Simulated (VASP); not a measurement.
# WC: single point with PBEsol

WC:

```
W C
1.0
     2.84717    0.00000    0.00000
    -1.42358    2.46572    0.00000
     0.00000    0.00000    2.77869
W C
1 1
Direct
  0.00000 0.00000 0.00000
  0.66667 0.33333 0.50000
```

```yaml
Program: VASP 6.6.1
Task: single point
Functional: PBEsol
Potentials_or_basis: VASP PAW PBE potentials, release 64 (W_sv, C)
Cutoff: 600 eV
k_mesh: 11 × 11 × 10
Occupations: fermi-dirac, width 0.1 eV
Spin: no spin polarisation
```

```json
{
 "Pressure": "26.0 GPa",
 "Band gap on the k mesh": "zero (bands 9 and 10 overlap by 1.34 eV)"
}
```

Stress tensor (GPa, compression positive):
```
24.92  0.00  0.00
 0.00 24.92  0.00
 0.00  0.00 28.11
```

Levels at points of the mesh, in eV from the Fermi level:
| k point | band 5 | band 6 | band 7 | band 8 | band 9 | band 10 | band 11 | band 12 | band 13 | band 14 |
| --- | --- | --- | --- | --- | --- | --- | --- | --- | --- | --- |
| (0.00, 0.00, 0.00) | -14.98 | -4.78 | -3.68 | -3.68 | 0.06 | 3.45 | 3.45 | 5.93 | 5.93 | 6.73 |
| (0.00, 0.00, 0.50) | -10.52 | -9.15 | -2.25 | -2.25 | -0.75 | -0.75 | 3.88 | 4.61 | 4.61 | 10.30 |

Run time: 21 s on 1 thread of Intel Xeon 8481C, with other jobs on the host, peak memory 0.17 GiB.

Caveat: the cell stands under pressure; the PAW data sets were made with another functional, which shifts forces and pressure a little; spin-orbit coupling is left out, which moves the levels of the heavy elements.
